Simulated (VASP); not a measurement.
# W: single point with PBE+D3(BJ)

W:

```
W
1.0
    -1.57968    1.57968    1.57968
     1.57968   -1.57968    1.57968
     1.57968    1.57968   -1.57968
W
1
Cartesian
  0.0000 0.0000 0.0000
```

| Property | Result |
| --- | --- |
| Program | VASP 6.6.1 |
| Task | single point |
| Functional | PBE |
| Dispersion | D3(BJ) |
| Potentials or basis | VASP PAW PBE potentials, release 64 (W_sv) |
| Cutoff | 500 eV |
| k mesh | 18 × 18 × 18 |
| Occupations | gaussian, width 0.1 eV |
| Spin | no spin polarisation |
| Dipole correction | no |
| Further INCAR settings | ALGO = Normal; EDIFF = 1e-06; NBANDS = 13 |

* Pressure: 0.6 GPa
* Band gap on the k mesh: zero (bands 7 and 8 overlap by 6.44 eV)
* Dispersion energy per atom: -0.699 eV

Levels at points of the mesh, in eV from the Fermi level:
| k point | band 5 | band 6 | band 7 | band 8 | band 9 | band 10 |
| --- | --- | --- | --- | --- | --- | --- |
| (0.00, 0.00, 0.00) | -9.66 | -1.23 | -1.23 | -1.23 | 2.28 | 2.28 |
| (0.50, 0.00, 0.00) | -6.31 | -3.59 | 0.70 | 2.18 | 3.16 | 6.21 |
| (0.50, 0.50, 0.50) | -5.87 | -5.87 | 5.21 | 5.21 | 5.21 | 8.29 |

Run time: 16 s on 1 thread of Intel Xeon 8481C (shared host), peak memory 0.16 GiB.

Caveat: spin-orbit coupling is left out, which moves the levels of the heavy elements.
